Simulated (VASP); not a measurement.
# TiBAsS2 (an interface model) in VASP: single point with PBE

Aim: the single point of TiBAsS2 (an interface model) with PBE.

Everything below comes from runs of VASP 6.6.1. Logs are shortened: lines on timing, memory, paths and dates and some standing lists are left out, and cuts for length are marked.

### Step 1. The cell of the first run

The cell holds layers of an interface, 5 atoms: a = 3.399 Å, b = 3.399 Å, c = 21.460 Å, α = 90.00°, β = 90.00°, γ = 120.00°.

### Step 2. Single point, PBE

INCAR

```
SYSTEM = TiBAsS2
PREC = Accurate
ENCUT = 420
EDIFF = 1E-6
ISMEAR = 0
SIGMA = 0.04
LREAL = .False.
LASPH = .True.
NELM = 120
ALGO = Normal
ISIF = 2
LWAVE = .False.
LCHARG = .False.
LDIPOL = .True.
IDIPOL = 3
DIPOL = 0.5 0.5 0.510
GGA = PE
NBANDS = 24
GGA_COMPAT = .False.
NELMDL = -8
```

KPOINTS

```
regular mesh
0
Gamma
  12 12 1
  0 0 0
```

POSCAR

```
TiBAsS2
1.0
    3.3993455978      0.0000000000      0.0000000000
   -1.6996727989      2.9439196440      0.0000000000
    0.0000000000      0.0000000000     21.4600000000
S Ti B As
2 1 1 1
Direct
    0.3333333333      0.6666666667      0.3418182648
    0.6666666667      0.3333333333      0.4747959146
    0.0000000000      0.0000000000      0.4080913749
    0.3333333333      0.6666666667      0.6626449037
    0.0000000000      0.0000000000      0.6620437638
```

Potentials or basis: VASP PAW PBE potentials, release 64 (S, Ti_sv, B, As).

Started as:

```
cat potpaw_PBE.64/S/POTCAR potpaw_PBE.64/Ti_sv/POTCAR potpaw_PBE.64/B/POTCAR potpaw_PBE.64/As/POTCAR > POTCAR
mpirun -np 1 vasp_std > vasp.out
```

OUTCAR:

```text
SYSTEM = TiBAsS2
   PREC = Accurate
   ENCUT = 420
   EDIFF = 1E-6
   ISMEAR = 0
   LREAL = .False.
   LASPH = .True.
   NELM = 120
   ISIF = 2
   GGA = PE
   NELMDL = -8

 ion  position               nearest neighbor table
   1  0.333  0.667  0.342-   3 2.42   3 2.42   3 2.42
   2  0.667  0.333  0.475-   3 2.43   3 2.43   3 2.43
   3  0.000  0.000  0.408-   1 2.42   1 2.42   1 2.42   2 2.43   2 2.43   2 2.43
   4  0.333  0.667  0.663-   5 1.96   5 1.96   5 1.96
   5  0.000  0.000  0.662-   4 1.96   4 1.96   4 1.96

  LATTYP: Found a hexagonal cell.
 ALAT       =     3.3993455978
 C/A-ratio  =     6.3129797729

  Lattice vectors:

 A1 = (   3.3993455978,   0.0000000000,   0.0000000000)
 A2 = (  -1.6996727989,   2.9439196440,   0.0000000000)
 A3 = (   0.0000000000,   0.0000000000,  21.4600000000)

Analysis of symmetry for initial positions (statically):
=====================================================================
 Subroutine PRICEL returns:
 Original cell was already a primitive cell.

 Routine SETGRP: Setting up the symmetry group for a
 hexagonal supercell.

 Subroutine GETGRP returns: Found  6 space group operations
 (whereof  6 operations were pure point group operations)
 out of a pool of 24 trial point group operations.

The static configuration has the point symmetry C_3v.

Analysis of symmetry for dynamics (positions and initial velocities):
=====================================================================
 Subroutine PRICEL returns:
 Original cell was already a primitive cell.

 Routine SETGRP: Setting up the symmetry group for a
 hexagonal supercell.

 Subroutine GETGRP returns: Found  6 space group operations
 (whereof  6 operations were pure point group operations)
 out of a pool of 24 trial point group operations.

The dynamic configuration has the point symmetry C_3v.

 Subroutine INISYM returns: Found  6 space group operations
 (whereof  6 operations are pure point group operations),
 and found     1 'primitive' translations

----------------------------------------------------------------------------------------

                                     Primitive cell

  volume of cell :     214.7588

[... 92 lines left out ...]
   IBRION =     -1    ionic relax: 0-MD 1-quasi-New 2-CG
   NFREE  =      0    steps in history (QN), initial steepest desc. (CG)
   ISIF   =      2    stress and relaxation
   ISYM   =      2    0-nonsym 1-usesym 2-fastsym
   POTIM  = 0.5000    time-step for ionic-motion
   TEBEG  =    0.0;   TEEND  =   0.0 temperature during run
   PSTRESS=    0.0 pullay stress
   NELECT =      32.0000    total number of electrons
   NUPDOWN=      -1.0000    fix difference up-down
   EMIN   =  10.00;   EMAX   =-10.00  energy-range for DOS
   EFERMI =   0.00;   METHOD = LEGACY
   ISMEAR =     0;   SIGMA  =   0.04  broadening in eV -4-tet -1-fermi 0-gaus
   EFERMI_NEDOS =   21; number of points for ismear=-14 and -15
   IALGO  =     38    algorithm
   IMIX   =      4    mixing-type and parameters
     AMIX     =   0.40;   BMIX     =  1.00
     AMIX_MAG =   1.60;   BMIX_MAG =  1.00
  volume/ion in A,a.u.               =      42.95       289.85
  Fermi-wavevector in a.u.,A,eV,Ry     =   0.867910  1.640111 10.248821  0.753267
  Thomas-Fermi vector in A             =   1.986512
   LORBIT       =      0    0 simple, 1 ext, 2 COOP (PROOUT), +10 PAW based schemes
   GGA     = PE    functional components
   LHFCALC =     F    Hartree Fock is set to
   AEXX    =    0.0000 exact exchange contribution
   IVDW    =     0    specifies the selected vdW correction
   LEPSILON=     F    determine dielectric tensor
   LRPA    =     F    only Hartree local field effects (RPA)
 non-spin polarized calculation
 Gauss-broadening in eV      SIGMA  =   0.04
  energy-cutoff  :      420.00
  volume of cell :      214.76
 maximum number of plane-waves:      4223
 NGX is ok and might be reduce to    24
   NGX = 11   NGY = 11   NGZ = 71

 dipolmoment           0.000000      0.000000      0.002848 electrons x Angstroem

 number of electron      32.0000004 magnetization

 dipolmoment           0.000000      0.000000     -0.042539 electrons x Angstroem

 Free energy of the ion-electron system (eV)
  ---------------------------------------------------
  ext. energy  EPLUGINS =         0.00000000
  ---------------------------------------------------
  free energy    TOTEN  =       -30.61103244 eV

  energy without entropy =      -30.60976398  energy(sigma->0) =      -30.61039821

 E-fermi :  -1.0128     XC(G=0):  -4.8174

 val. band max:       -1.0224165341   @ k =   0.5000  -0.0000   0.0000
 cond. band min:      -0.9820990015   @ k =   0.3333   0.3333   0.0000
 fundamental gap:      0.0403175326
 Fermi energy:        -1.0127931241

 k-point     1 :       0.0000    0.0000    0.0000
  band No.  band energies     occupation
      1     -58.7468      2.00000
      2     -34.9740      2.00000
      3     -34.9274      2.00000
      4     -34.9274      2.00000
      5     -14.7463      2.00000
      6     -14.6089      2.00000
[... 502 lines left out ...]
     23       5.4575      0.00000
     24       5.4835      0.00000

------------------------ aborting loop because EDIFF is reached ----------------------------------------

 vacuum level on the upper side and lower side of the slab       (xc-potential included)        -0.550         0.203

  FORCE on cell =-STRESS in cart. coord.  units (eV):
  Direction    XX          YY          ZZ          XY          YZ          ZX
  --------------------------------------------------------------------------------------
  -------------------------------------------------------------------------------------
  Total       -0.0856025     -0.0856025     -0.0438142      0.0000000     -0.0000000      0.0000000
  in kB       -0.6386255     -0.6386255     -0.3268699      0.0000000     -0.0000000      0.0000000
  external PRESSURE =      -0.5347070 kB  Pullay stress =       0.0000000 kB

 VOLUME and BASIS-vectors are now :
 -----------------------------------------------------------------------------
  energy-cutoff  :      420.00
  volume of cell :      214.76
      direct lattice vectors                 reciprocal lattice vectors
     3.399345598  0.000000000  0.000000000     0.294174267  0.169841592  0.000000000
    -1.699672799  2.943919644  0.000000000     0.000000000  0.339683185  0.000000000
     0.000000000  0.000000000 21.460000000     0.000000000  0.000000000  0.046598322

 POSITION                                       TOTAL-FORCE (eV/Angst)
 -----------------------------------------------------------------------------------
     -0.00000      1.96261      7.33542        -0.000000      0.000000     -0.014808
      1.69967      0.98131     10.18912        -0.000000      0.000000      0.011431
      0.00000      0.00000      8.75764        -0.000000      0.000000      0.002797
     -0.00000      1.96261     14.22036         0.000000     -0.000000      0.000551
      0.00000      0.00000     14.20746        -0.000000      0.000000      0.000027
 -----------------------------------------------------------------------------------
    total drift:                               -0.000001      0.000000      0.000024

  FREE ENERGIE OF THE ION-ELECTRON SYSTEM (eV)
  ---------------------------------------------------
  free  energy   TOTEN  =       -30.6110324370 eV

  energy  without entropy=      -30.6097639825  energy(sigma->0) =      -30.61039821

 vacuum level on the upper side and lower side of the slab         3.789         4.568
```

Run time: 2.5 min. Hardware: 1 thread of Intel Xeon 8481C, shared host; peak memory 0.32 GiB.

What came out:

| Quantity | Value |
| --- | --- |
| Free energy | -30.6110 eV |
| Largest force | 0.015 eV/Å |
| Band gap on the k mesh | zero (bands 16 and 17 overlap by 0.04 eV) |

Forces in eV/Å, atoms in the order of the input:
```
S    0.000  0.000 -0.015
S    0.000  0.000  0.011
Ti   0.000  0.000  0.003
B    0.000  0.000  0.001
As   0.000  0.000  0.000
```

The gap in the log of VASP goes by the Fermi energy; the results here count the filled bands.